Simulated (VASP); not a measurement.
# SnSe (Fm-3m) in VASP: notebook, part 2 of 2

VASP 6.6.1.

### Step 3. Single point, BHLYP

This run uses another cell than the first one, of 26.73 Å³/atom.

POSCAR

```
SnSe
1.0
    0.0000000000      2.9897980490      2.9897980490
    2.9897980490      0.0000000000      2.9897980490
    2.9897980490      2.9897980490      0.0000000000
Sn Se
1 1
Direct
    0.0000000000      0.0000000000      0.0000000000
    0.5000000000      0.5000000000      0.5000000000
```

INCAR.step1

```
SYSTEM = SnSe
ALGO = Normal
EDIFF = 1E-5
ENCUT = 520
GGA = PE
ISIF = 2
ISMEAR = -1
LASPH = .True.
LCHARG = .False.
LREAL = .False.
LWAVE = .True.
NBANDS = 17
NELM = 80
PREC = Accurate
SIGMA = 0.05
```

INCAR.step2

```
SYSTEM = SnSe
AEXX = 0.5
AGGAC = 1.0
AGGAX = 0.5
ALDAC = 0.0
ALDAX = 0.5
ALGO = Normal
EDIFF = 1E-6
ENCUT = 520
GGA = B5
ISIF = 2
ISMEAR = -1
ISTART = 1
LASPH = .True.
LCHARG = .False.
LHFCALC = .True.
LREAL = .False.
LWAVE = .False.
NBANDS = 17
NELM = 80
PREC = Accurate
PRECFOCK = Normal
SIGMA = 0.05
```

KPOINTS

```
k-points
0
Gamma
  4 4 4
  0 0 0
```

Potentials or basis: VASP PAW PBE potentials, release 64 (Sn_d, Se).

Command:

```sh
> cat potpaw_PBE.64/Sn_d/POTCAR potpaw_PBE.64/Se/POTCAR > POTCAR
> cp INCAR.step1 INCAR
> mpirun -np 1 vasp_std > vasp.out
> cp INCAR.step2 INCAR
> mpirun -np 1 vasp_std > vasp.out
```

OUTCAR:

```text
SYSTEM = SnSe
   AEXX = 0.5
   EDIFF = 1E-6
   ENCUT = 520
   GGA = B5
   ISIF = 2
   ISMEAR = -1
   ISTART = 1
   LASPH = .True.
   LHFCALC = .True.
   LREAL = .False.
   NELM = 80
   PREC = Accurate
   PRECFOCK = Normal

 ion  position               nearest neighbor table
   1  0.000  0.000  0.000-   2 2.99   2 2.99   2 2.99   2 2.99   2 2.99   2 2.99
   2  0.500  0.500  0.500-   1 2.99   1 2.99   1 2.99   1 2.99   1 2.99   1 2.99

  LATTYP: Found a face centered cubic cell.
 ALAT       =     5.9795960980

  Lattice vectors:

 A1 = (   0.0000000000,   2.9897980490,   2.9897980490)
 A2 = (   2.9897980490,   0.0000000000,   2.9897980490)
 A3 = (   2.9897980490,   2.9897980490,   0.0000000000)

Analysis of symmetry for initial positions (statically):
=====================================================================
 Subroutine PRICEL returns:
 Original cell was already a primitive cell.

 Routine SETGRP: Setting up the symmetry group for a
 face centered cubic supercell.

 Subroutine GETGRP returns: Found 48 space group operations
 (whereof 48 operations were pure point group operations)
 out of a pool of 48 trial point group operations.

The static configuration has the point symmetry O_h .

Analysis of symmetry for dynamics (positions and initial velocities):
=====================================================================
 Subroutine PRICEL returns:
 Original cell was already a primitive cell.

 Routine SETGRP: Setting up the symmetry group for a
 face centered cubic supercell.

 Subroutine GETGRP returns: Found 48 space group operations
 (whereof 48 operations were pure point group operations)
 out of a pool of 48 trial point group operations.

The dynamic configuration has the point symmetry O_h .

 Subroutine INISYM returns: Found 48 space group operations
 (whereof 48 operations are pure point group operations),
 and found     1 'primitive' translations

----------------------------------------------------------------------------------------

                                     Primitive cell

  volume of cell :      53.4510

  direct lattice vectors                    reciprocal lattice vectors
     0.000000000  2.989798049  2.989798049    -0.167235376  0.167235376  0.167235376
     2.989798049  0.000000000  2.989798049     0.167235376 -0.167235376  0.167235376
     2.989798049  2.989798049  0.000000000     0.167235376  0.167235376 -0.167235376

  length of vectors
     4.228212950  4.228212950  4.228212950     0.289660168  0.289660168  0.289660168

  position of ions in fractional coordinates (direct lattice)
     0.000000000  0.000000000  0.000000000
     0.500000000  0.500000000  0.500000000

  ion indices of the primitive-cell ions
   primitive index   ion index
                 1           1
                 2           2

----------------------------------------------------------------------------------------

 KPOINTS: k-points

Automatic generation of k-mesh.
 Grid dimensions read from file:
 generate k-points for:    4    4    4

 Generating k-lattice:

  Cartesian coordinates                     Fractional coordinates (reciprocal lattice)
    -0.041808844  0.041808844  0.041808844     0.250000000  0.000000000  0.000000000
     0.041808844 -0.041808844  0.041808844     0.000000000  0.250000000  0.000000000
     0.041808844  0.041808844 -0.041808844     0.000000000  0.000000000  0.250000000

  Length of vectors
     0.072415042  0.072415042  0.072415042

  Shift w.r.t. Gamma in fractional coordinates (k-lattice)
     0.000000000  0.000000000  0.000000000

 Subroutine IBZKPT returns following result:
 ===========================================

 Found      8 irreducible k-points:

 Following reciprocal coordinates:
            Coordinates               Weight
  0.000000  0.000000  0.000000      1.000000
  0.250000  0.000000  0.000000      8.000000
  0.500000  0.000000  0.000000      4.000000
  0.250000  0.250000  0.000000      6.000000
  0.500000  0.250000  0.000000     24.000000
 -0.250000  0.250000  0.000000     12.000000
  0.500000  0.500000  0.000000      3.000000
 -0.250000  0.500000  0.250000      6.000000
   k-points           NKPTS =      8   k-points in BZ     NKDIM =     64   number of bands    NBANDS=     17
   number of dos      NEDOS =    301   number of ions     NIONS =      2
   total plane-waves  NPLWV =  32768
   dimension x,y,z NGX =    32 NGY =   32 NGZ =   32
   dimension x,y,z NGXF=    64 NGYF=   64 NGZF=   64
   ions per type =               1   1
   NGX,Y,Z   is equivalent  to a cutoff of  12.58, 12.58, 12.58 a.u.
   NGXF,Y,Z  is equivalent  to a cutoff of  25.16, 25.16, 25.16 a.u.
 SYSTEM =  SnSe
   PREC   = accura    normal or accurate (medium, high low for compatibility)
   ISTART =      1    job   : 0-new  1-cont  2-samecut
   ICHARG =      0    charge: 1-file 2-atom 10-const
   ISPIN  =      1    spin polarized calculation?
   LNONCOLLINEAR =      F non collinear calculations
   LSORBIT =      F    spin-orbit coupling
   LASPH  =      T    aspherical Exc in radial PAW
   ENCUT  =  520.0 eV  38.22 Ry    6.18 a.u.   7.86  7.86  7.86*2*pi/ulx,y,z
   NELM   =     80;   NELMIN=  2; NELMDL=  0     # of ELM steps
   EDIFF  = 0.1E-05   stopping-criterion for ELM
   LREAL  =      F    real-space projection
   EDIFFG = 0.1E-04   stopping-criterion for IOM
   NSW    =      0    number of steps for IOM
   IBRION =     -1    ionic relax: 0-MD 1-quasi-New 2-CG
   NFREE  =      0    steps in history (QN), initial steepest desc. (CG)
   ISIF   =      2    stress and relaxation
   ISYM   =      3    0-nonsym 1-usesym 2-fastsym
   POTIM  = 0.5000    time-step for ionic-motion
   TEBEG  =    0.0;   TEEND  =   0.0 temperature during run
   PSTRESS=    0.0 pullay stress
   NELECT =      20.0000    total number of electrons
   NUPDOWN=      -1.0000    fix difference up-down
   EMIN   =  10.00;   EMAX   =-10.00  energy-range for DOS
   EFERMI =   0.00;   METHOD = LEGACY
   ISMEAR =    -1;   SIGMA  =   0.05  broadening in eV -4-tet -1-fermi 0-gaus
   EFERMI_NEDOS =   21; number of points for ismear=-14 and -15
   IALGO  =     38    algorithm
   IMIX   =      1    mixing-type and parameters
     AMIX     =   0.40;   BMIX     =  1.00
     AMIX_MAG =   1.60;   BMIX_MAG =  1.00
  volume/ion in A,a.u.               =      26.73       180.35
  Fermi-wavevector in a.u.,A,eV,Ry     =   1.179686  2.229283 18.934661  1.391658
  Thomas-Fermi vector in A             =   2.315992
   LORBIT       =      0    0 simple, 1 ext, 2 COOP (PROOUT), +10 PAW based schemes
   GGA     = B5    functional components
   LHFCALC =     T    Hartree Fock is set to
   PRECFOCK=normal    Normal, Fast or Accurate (Low or Medium for compatibility)
   ENCUT4O =  -1.0   cutoff for four orbital integrals eV
   NKREDX  =     1    reduce k-point grid by
   NKREDY  =     1    reduce k-point grid by
   NKREDZ  =     1    reduce k-point grid by
   AEXX    =    0.5000 exact exchange contribution
   HFSCREEN=    0.0000 screening length (either q_TF or 0.3 A-1)
   HFSCREENC=   0.0000 screening length for correlation (either q_TF or 0.3 A-1)
   ENCUTFOCK=  -1.0 apply spherical cutoff to Coloumb kernel
   IVDW    =     0    specifies the selected vdW correction
   LEPSILON=     F    determine dielectric tensor
   LRPA    =     F    only Hartree local field effects (RPA)
 non-spin polarized calculation
  energy-cutoff  :      520.00
  volume of cell :       53.45
 maximum number of plane-waves:      1459
  NGX = 24; NGY = 24; NGZ = 24

 number of electron      20.0000008 magnetization

 Free energy of the ion-electron system (eV)
  ---------------------------------------------------
  ext. energy  EPLUGINS =         0.00000000
  ---------------------------------------------------
  free energy    TOTEN  =       -12.26703875 eV

  energy without entropy =      -12.26703839  energy(sigma->0) =      -12.26703857

 E-fermi :   6.5724     XC(G=0):  -5.0540

 val. band max:        5.9172627792   @ k =   0.5000   0.0000   0.0000
 cond. band min:       7.2275285001   @ k =   0.5000   0.0000   0.0000
 fundamental gap:      1.3102657209
 Fermi energy:         6.5724029033

 k-point     1 :       0.0000    0.0000    0.0000
  band No.  band energies     occupation
      1     -21.2012      2.00000
      2     -21.2012      2.00000
      3     -21.1801      2.00000
      4     -21.1801      2.00000
      5     -21.1801      2.00000
      6     -12.1838      2.00000
[... 137 lines left out ...]
      4     -21.1747      2.00000
      5     -21.1612      2.00000
      6     -10.5963      2.00000
[... 9 lines left out ...]
     16      19.9448      0.00000
     17      21.4214      0.00000

------------------------ aborting loop because EDIFF is reached ----------------------------------------

  FORCE on cell =-STRESS in cart. coord.  units (eV):
  Direction    XX          YY          ZZ          XY          YZ          ZX
  --------------------------------------------------------------------------------------
  -------------------------------------------------------------------------------------
  Total        0.6210984      0.6210984      0.6210984      0.0000000     -0.0000000      0.0000000
  in kB       18.6172460     18.6172460     18.6172460      0.0000000     -0.0000000      0.0000000
  external PRESSURE =      18.6172460 kB  Pullay stress =       0.0000000 kB

 VOLUME and BASIS-vectors are now :
 -----------------------------------------------------------------------------
  energy-cutoff  :      520.00
  volume of cell :       53.45
      direct lattice vectors                 reciprocal lattice vectors
     0.000000000  2.989798049  2.989798049    -0.167235376  0.167235376  0.167235376
     2.989798049  0.000000000  2.989798049     0.167235376 -0.167235376  0.167235376
     2.989798049  2.989798049  0.000000000     0.167235376  0.167235376 -0.167235376

 POSITION                                       TOTAL-FORCE (eV/Angst)
 -----------------------------------------------------------------------------------
      0.00000      0.00000      0.00000         0.000000      0.000000     -0.000000
      2.98980      2.98980      2.98980        -0.000000      0.000000      0.000000
 -----------------------------------------------------------------------------------
    total drift:                                0.000001      0.000002      0.000002

  FREE ENERGIE OF THE ION-ELECTRON SYSTEM (eV)
  ---------------------------------------------------
  free  energy   TOTEN  =       -12.2670387483 eV

  energy  without entropy=      -12.2670383887  energy(sigma->0) =      -12.26703857
```

Wall time 6.5 min (1 thread of Intel Xeon Platinum 8488C (Sapphire Rapids), shared host); peak memory 0.18 GiB.

What came out:

```yaml
Free_energy: -12.2670 eV
Pressure: 1.9 GPa
Band_gap_on_the_k_mesh: 1.31 eV
```

Levels at points of the mesh, in eV from the valence-band top:
| k point | band 8 | band 9 | band 10 | band 11 | band 12 | band 13 |
| --- | --- | --- | --- | --- | --- | --- |
| (0.00, 0.00, 0.00) | -3.94 | -3.94 | -3.94 | 6.44 | 6.44 | 6.44 |
| (0.50, 0.00, 0.00) | -3.64 | -3.64 | 0.00 | 1.31 | 2.61 | 2.61 |
| (0.50, 0.50, 0.00) | -7.94 | -5.68 | -5.68 | 4.69 | 7.68 | 7.68 |

Caveat: the k points lie up to 0.45 Å⁻¹ apart; the PAW data sets were made with another functional, which shifts forces and pressure a little; spin-orbit coupling is left out, which moves the levels of the heavy elements.

### Step 4. Single point, BHLYP

This run uses another cell than the first one, of 27.27 Å³/atom.

POSCAR

```
SnSe
1.0
    0.0000000000      3.0100000000      3.0100000000
    3.0100000000      0.0000000000      3.0100000000
    3.0100000000      3.0100000000      0.0000000000
Sn Se
1 1
Direct
    0.0000000000      0.0000000000      0.0000000000
    0.5000000000      0.5000000000      0.5000000000
```

INCAR.step1

```
SYSTEM = SnSe
  PREC = Accurate
  ENCUT = 520
  EDIFF = 1E-5
  ISMEAR = -1
  SIGMA = 0.05
  LREAL = .False.
  LASPH = .True.
  NELM = 60
  ALGO = Normal
  ISIF = 2
  LWAVE = .True.
  LCHARG = .False.
  NBANDS = 17
  GGA = PE
```

INCAR.step2

```
SYSTEM = SnSe
  PREC = Accurate
  ENCUT = 520
  EDIFF = 1E-6
  ISMEAR = -1
  SIGMA = 0.05
  LREAL = .False.
  LASPH = .True.
  NELM = 60
  ALGO = Normal
  ISIF = 2
  LWAVE = .False.
  LCHARG = .False.
  GGA = B5
  LHFCALC = .True.
  AEXX = 0.5
  ALDAX = 0.5
  AGGAX = 0.5
  AGGAC = 1.0
  ALDAC = 0.0
  PRECFOCK = Normal
  NBANDS = 17
  ISTART = 1
```

KPOINTS

```
Automatic mesh
0
Gamma
  4 4 4
  0 0 0
```

Command:

```sh
> cat potpaw_PBE.64/Sn_d/POTCAR potpaw_PBE.64/Se/POTCAR > POTCAR
> cp INCAR.step1 INCAR
> mpirun -np 1 vasp_std > vasp.out
> cp INCAR.step2 INCAR
> mpirun -np 1 vasp_std > vasp.out
```

It took 6.6 min on 1 thread of Intel Xeon Platinum 8488C (Sapphire Rapids), shared host; peak memory 0.18 GiB.

Results (log left out):

```yaml
Free_energy: -12.2760 eV
Pressure: 0.7 GPa
Band_gap_on_the_k_mesh: 1.18 eV
```

Levels at points of the mesh, in eV from the valence-band top:
| k point | band 6 | band 7 | band 8 | band 9 | band 10 | band 11 | band 12 | band 13 | band 14 | band 15 |
| --- | --- | --- | --- | --- | --- | --- | --- | --- | --- | --- |
| (0.00, 0.00, 0.00) | -17.96 | -6.82 | -3.89 | -3.89 | -3.89 | 6.33 | 6.33 | 6.33 | 7.87 | 7.87 |
| (0.50, 0.00, 0.00) | -16.82 | -10.88 | -3.60 | -3.60 | 0.00 | 1.18 | 2.61 | 2.61 | 10.63 | 12.61 |
| (0.50, 0.50, 0.00) | -16.48 | -8.17 | -7.79 | -5.59 | -5.59 | 4.73 | 7.53 | 7.53 | 8.28 | 12.89 |

Caveat: the k points lie up to 0.45 Å⁻¹ apart; the PAW data sets were made with another functional, which shifts forces and pressure a little; spin-orbit coupling is left out, which moves the levels of the heavy elements.

### Step 5. Summary

| cell | gap on the mesh (eV) | pressure (GPa) |
| --- | --- | --- |
| a = 4.199 Å, angles 60.0°, 2 atoms | 1.45 | 3.1 |
| a = 4.228 Å, angles 60.0°, 2 atoms | 1.31 | 1.9 |
| a = 4.257 Å, angles 60.0°, 2 atoms | 1.18 | 0.7 |

Alike in all rows: task single point; level BHLYP; potentials or basis VASP PAW PBE potentials, release 64 (Sn_d, Se); no spin polarisation; k mesh 4 × 4 × 4; cutoff (eV) 520; smearing fermi-dirac 0.05 eV.

Caveats: all runs use coarse meshes; the PAW data sets were made with another functional, which shifts forces and pressure a little; spin-orbit coupling is left out, which moves the levels of the heavy elements.

Absolute energies hang on the potentials; compare differences alone.
